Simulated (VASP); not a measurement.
# Hg3GeO (P4/mmm) in VASP: single point with PBE

Aim: the single point of Hg3GeO with PBE.

Everything below comes from runs of VASP 6.6.1. Logs are shortened: lines on timing, memory, paths and dates and some standing lists are left out, and cuts for length are marked.

## 1. The cell of the first run

Symmetry: P4/mmm, No. 123, tetragonal system. Conventional cell: a = 5.393 Å, b = 5.393 Å, c = 5.403 Å, α = 90.00°, β = 90.00°, γ = 90.00°. Ge (site symmetry 4/mmm) has 2 Hg at 2.70 Å within 3.6 Å. Within 3.6 Å of Hg (site symmetry mmm) lie 2 Hg at 2.70 Å and 2 O at 2.70 Å. Within 3.6 Å of Hg (site symmetry 4/mmm) lie 4 Hg at 2.70 Å and 2 Ge at 2.70 Å. Within 3.6 Å of O (site symmetry 4/mmm) lie 4 Hg at 2.70 Å.

The cell was generated, and may not be a known phase.

## 2. Single point, PBE

File INCAR:

```
PREC = Accurate
ENCUT = 600
EDIFF = 1E-6
ISMEAR = 0
SIGMA = 0.15
LREAL = False
LASPH = True
NELM = 120
ALGO = Normal
ISIF = 2
LWAVE = False
LCHARG = False
GGA = PE
NBANDS = 36
GGA_COMPAT = False
```

File KPOINTS:

```
Automatic mesh
0
Gamma
  3 3 2
```

File POSCAR:

```
Hg3GeO
1.0
    5.3925680685      0.0000000000      0.0000000000
    0.0000000000      5.3925680685      0.0000000000
    0.0000000000      0.0000000000      5.4034734197
Ge Hg O
1 3 1
Direct
    0.0000000000      0.0000000000      0.5000000000
    0.0000000000      0.5000000000      0.0000000000
    0.5000000000      0.0000000000      0.0000000000
    0.0000000000      0.0000000000      0.0000000000
    0.5000000000      0.5000000000      0.0000000000
```

Potentials or basis: VASP PAW PBE potentials, release 64 (Ge_d, Hg, O).

Launch:

```
> cat potpaw_PBE.64/Ge_d/POTCAR potpaw_PBE.64/Hg/POTCAR potpaw_PBE.64/O/POTCAR > POTCAR
> mpirun -np 1 vasp_std > vasp.out
```

OUTCAR:

```text
PREC = Accurate
   ENCUT = 600
   EDIFF = 1E-6
   ISMEAR = 0
   LREAL = False
   LASPH = True
   NELM = 120
   ISIF = 2
   GGA = PE

 ion  position               nearest neighbor table
   1  0.000  0.000  0.500-   4 2.70   4 2.70
   2  0.000  0.500  0.000-   4 2.70   5 2.70   4 2.70   5 2.70   3 3.81   3 3.81   3 3.81   3 3.81

   3  0.500  0.000  0.000-   4 2.70   5 2.70   5 2.70   4 2.70   2 3.81   2 3.81   2 3.81   2 3.81

   4  0.000  0.000  0.000-   2 2.70   3 2.70   2 2.70   3 2.70   1 2.70   1 2.70
   5  0.500  0.500  0.000-   2 2.70   3 2.70   3 2.70   2 2.70

  LATTYP: Found a simple tetragonal cell.
 ALAT       =     5.3925680685
 C/A-ratio  =     1.0020222927

  Lattice vectors:

 A1 = (   5.3925680685,   0.0000000000,   0.0000000000)
 A2 = (   0.0000000000,   5.3925680685,   0.0000000000)
 A3 = (   0.0000000000,   0.0000000000,   5.4034734197)

Analysis of symmetry for initial positions (statically):
=====================================================================
 Subroutine PRICEL returns:
 Original cell was already a primitive cell.

 Routine SETGRP: Setting up the symmetry group for a
 simple tetragonal supercell.

 Subroutine GETGRP returns: Found 16 space group operations
 (whereof 16 operations were pure point group operations)
 out of a pool of 16 trial point group operations.

The static configuration has the point symmetry D_4h.

Analysis of symmetry for dynamics (positions and initial velocities):
=====================================================================
 Subroutine PRICEL returns:
 Original cell was already a primitive cell.

 Routine SETGRP: Setting up the symmetry group for a
 simple tetragonal supercell.

 Subroutine GETGRP returns: Found 16 space group operations
 (whereof 16 operations were pure point group operations)
 out of a pool of 16 trial point group operations.

The dynamic configuration has the point symmetry D_4h.

 Subroutine INISYM returns: Found 16 space group operations
 (whereof 16 operations are pure point group operations),
 and found     1 'primitive' translations

----------------------------------------------------------------------------------------

[... 75 lines left out ...]
   LSORBIT =      F    spin-orbit coupling
   LASPH  =      T    aspherical Exc in radial PAW
   ENCUT  =  600.0 eV  44.10 Ry    6.64 a.u.  10.77 10.77 10.79*2*pi/ulx,y,z
   NELM   =    120;   NELMIN=  2; NELMDL= -5     # of ELM steps
   EDIFF  = 0.1E-05   stopping-criterion for ELM
   LREAL  =      F    real-space projection
   EDIFFG = 0.1E-04   stopping-criterion for IOM
   NSW    =      0    number of steps for IOM
   IBRION =     -1    ionic relax: 0-MD 1-quasi-New 2-CG
   NFREE  =      0    steps in history (QN), initial steepest desc. (CG)
   ISIF   =      2    stress and relaxation
   ISYM   =      2    0-nonsym 1-usesym 2-fastsym
   POTIM  = 0.5000    time-step for ionic-motion
   TEBEG  =    0.0;   TEEND  =   0.0 temperature during run
   PSTRESS=    0.0 pullay stress
   NELECT =      56.0000    total number of electrons
   NUPDOWN=      -1.0000    fix difference up-down
   EMIN   =  10.00;   EMAX   =-10.00  energy-range for DOS
   EFERMI =   0.00;   METHOD = LEGACY
   ISMEAR =     0;   SIGMA  =   0.15  broadening in eV -4-tet -1-fermi 0-gaus
   EFERMI_NEDOS =   21; number of points for ismear=-14 and -15
   IALGO  =     38    algorithm
   IMIX   =      4    mixing-type and parameters
     AMIX     =   0.40;   BMIX     =  1.00
     AMIX_MAG =   1.60;   BMIX_MAG =  1.00
  volume/ion in A,a.u.               =      31.43       212.08
  Fermi-wavevector in a.u.,A,eV,Ry     =   1.160690  2.193385 18.329772  1.347200
  Thomas-Fermi vector in A             =   2.297269
   LORBIT       =      0    0 simple, 1 ext, 2 COOP (PROOUT), +10 PAW based schemes
   GGA     = PE    functional components
   LHFCALC =     F    Hartree Fock is set to
   AEXX    =    0.0000 exact exchange contribution
   IVDW    =     0    specifies the selected vdW correction
   LEPSILON=     F    determine dielectric tensor
   LRPA    =     F    only Hartree local field effects (RPA)
 non-spin polarized calculation
 Gauss-broadening in eV      SIGMA  =   0.15
  energy-cutoff  :      600.00
  volume of cell :      157.13
 maximum number of plane-waves:      5254
 NGX is ok and might be reduce to    48

 number of electron      55.9999982 magnetization

 Free energy of the ion-electron system (eV)
  ---------------------------------------------------
  ext. energy  EPLUGINS =         0.00000000
  ---------------------------------------------------
  free energy    TOTEN  =        -6.71606124 eV

  energy without entropy =       -6.66363243  energy(sigma->0) =       -6.68984684

 E-fermi :   0.0157     XC(G=0):  -8.1374

 val. band max:       -0.0486165301   @ k =   0.3333   0.3333   0.0000
 cond. band min:       0.0877368877   @ k =   0.3333   0.3333   0.5000
 fundamental gap:      0.1363534177
 Fermi energy:         0.0157005090

 k-point     1 :       0.0000    0.0000    0.0000
  band No.  band energies     occupation
      1     -24.9321      2.00000
      2     -24.9313      2.00000
      3     -24.7946      2.00000
      4     -24.7946      2.00000
      5     -24.7669      2.00000
      6     -15.5724      2.00000
[... 223 lines left out ...]
     35       5.9821      0.00000
     36       6.2679      0.00000

------------------------ aborting loop because EDIFF is reached ----------------------------------------

  FORCE on cell =-STRESS in cart. coord.  units (eV):
  Direction    XX          YY          ZZ          XY          YZ          ZX
  --------------------------------------------------------------------------------------
  -------------------------------------------------------------------------------------
  Total        0.8862777      0.8862777     -0.3097611      0.0000000      0.0000000     -0.0000000
  in kB        9.0368296      9.0368296     -3.1584438      0.0000000      0.0000000     -0.0000000
  external PRESSURE =       4.9717385 kB  Pullay stress =       0.0000000 kB

 VOLUME and BASIS-vectors are now :
 -----------------------------------------------------------------------------
  energy-cutoff  :      600.00
  volume of cell :      157.13
      direct lattice vectors                 reciprocal lattice vectors
     5.392568069  0.000000000  0.000000000     0.185440404  0.000000000  0.000000000
     0.000000000  5.392568069  0.000000000     0.000000000  0.185440404  0.000000000
     0.000000000  0.000000000  5.403473420     0.000000000  0.000000000  0.185066146

 POSITION                                       TOTAL-FORCE (eV/Angst)
 -----------------------------------------------------------------------------------
      0.00000      0.00000      2.70174         0.000000      0.000000      0.000000
      0.00000      2.69628      0.00000         0.000000      0.000000      0.000000
      2.69628      0.00000      0.00000         0.000000      0.000000      0.000000
      0.00000      0.00000      0.00000         0.000000      0.000000      0.000000
      2.69628      2.69628      0.00000         0.000000      0.000000      0.000000
 -----------------------------------------------------------------------------------
    total drift:                                0.000000      0.000000      0.000000

  FREE ENERGIE OF THE ION-ELECTRON SYSTEM (eV)
  ---------------------------------------------------
  free  energy   TOTEN  =        -6.7160612430 eV

  energy  without entropy=       -6.6636324343  energy(sigma->0) =       -6.68984684
```

Run time: 58 s. Hardware: 1 thread of Intel Xeon 8481C, shared host; peak memory 0.34 GiB.

What came out:

```
Free energy            : -6.7161 eV
Pressure               : 0.5 GPa
Band gap on the k mesh : zero (bands 28 and 29 overlap by 1.22 eV)
```

Caveat: the k points lie up to 0.58 Å⁻¹ apart, too coarse for converged energies and pressures of a metal; spin-orbit coupling is left out, which moves the levels of the heavy elements.

The gap in the log of VASP goes by the Fermi energy; the results here count the filled bands.